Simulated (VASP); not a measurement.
Write the native input for VASP 6.6.1 that does the following.

| Item | Value |
| --- | --- |
| Task | single point |
| Functional | PBE |
| Potentials or basis | VASP PAW PBE potentials, release 64 (Sn_d, Te) |
| Cutoff | 520 eV |
| k mesh | 12 × 12 × 12 |
| Occupations | fermi-dirac, width 0.08 eV |
| Spin | no spin polarisation |
| Dipole correction | no |
| Further INCAR settings | ALGO = Normal; EDIFF = 1e-07; NBANDS = 17 |

The structure of SnTe (zincblende type) lies in POSCAR:

```
SnTe
1.0
    0.0000000000      3.6062798297      3.6062798297
    3.6062798297      0.0000000000      3.6062798297
    3.6062798297      3.6062798297      0.0000000000
Sn Te
1 1
Direct
    0.0000000000      0.0000000000      0.0000000000
    0.2500000000      0.2500000000      0.2500000000
```

These files were run (other wordings do the same):

INCAR

```
PREC     = Accurate       # precision mode
ENCUT    = 520            # plane-wave cutoff, eV
EDIFF    = 1E-7           # SCF threshold, eV
ISMEAR   = -1             # smearing method
SIGMA    = 0.08           # smearing width, eV
LREAL    = False          # projectors in reciprocal space
LASPH    = True           # aspherical terms in the spheres
NELM     = 80             # most SCF steps
ALGO     = Normal         # electronic algorithm
ISIF     = 2              # what is computed and relaxed
LWAVE    = False          # write WAVECAR
LCHARG   = True           # write CHGCAR
GGA      = PE             # functional
LELF     = True           # ELF
LVHAR    = True         
NBANDS   = 17             # bands
```

KPOINTS

```
Automatic mesh
0
Gamma
  12 12 12
```

Potentials or basis: VASP PAW PBE potentials, release 64 (Sn_d, Te).

Command:

```console
$ cat potpaw_PBE.64/Sn_d/POTCAR potpaw_PBE.64/Te/POTCAR > POTCAR
$ mpirun -np 1 vasp_std > vasp.out
```

Results of the run:

```
Pressure               : 0.0 GPa
Band gap on the k mesh : 0.08 eV (least direct gap 0.79 eV)
```

Caveat: semilocal functionals underestimate gaps, and a narrow one can read as zero; spin-orbit coupling is left out, which moves the levels of the heavy elements.

It took 110 s on 1 thread of Intel(R) Xeon(R) Platinum 8259CL CPU @ 2.50GHz (Skylake/Cascade Lake) (shared host), peak memory 0.31 GiB.
